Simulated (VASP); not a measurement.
A run of VASP 6.6.1 is set up as follows.

INCAR

```
SYSTEM = SrPrI
ALGO = Normal ; EDIFF = 1E-6
ENCUT = 500 ; GGA = PE
GGA_COMPAT = .FALSE. ; ISIF = 2
ISMEAR = 0 ; LASPH = .TRUE.
LCHARG = .TRUE. ; LELF = .TRUE.
LMAXMIX = 6 ; LREAL = .FALSE.
LVHAR = .TRUE. ; LWAVE = .FALSE.
NBANDS = 21 ; NELM = 200
PREC = Accurate ; SIGMA = 0.1
```

File KPOINTS:

```
k-points
0
G
  12 12 12
  0 0 0
```

POSCAR

```
SrPrI
1.0
    5.8264496379      0.0000000000      0.0000000000
   -2.9132248189      5.0458534003      0.0000000000
    0.0000000000      0.0000000000      4.1282225702
Sr Pr I
1 1 1
Direct
    0.0000000000      0.0000000000      0.0000000000
    0.6666666667      0.3333333333      0.5000000000
    0.3333333333      0.6666666667      0.0000000000
```

Potentials or basis: VASP PAW PBE potentials, release 64 (Sr_sv, Pr_3, I), 4f in core.

Command:

```sh
$ cat potpaw_PBE.64/Sr_sv/POTCAR potpaw_PBE.64/Pr_3/POTCAR potpaw_PBE.64/I/POTCAR > POTCAR
$ mpirun -np 1 vasp_std > vasp.out
```

Question: Predict the band gap on the k mesh.

Answer: Zero (bands 14 and 15 overlap by 0.38 eV).

Question: Predict the pressure.

Answer: 0.0 GPa.

Caveat: spin-orbit coupling is left out, which moves the levels of the heavy elements; the 4f electrons are frozen in the core, so they carry no moment and show no levels; the run has no spin polarisation. Spin polarisation is off, so any magnetic state and its effect on volume and gap are missing.

The PBE single point behind this (3 atoms in its input) needed 5.7 min on one MPI rank of Intel Xeon Platinum 8488C (Sapphire Rapids). The host was shared, so the time is rough.
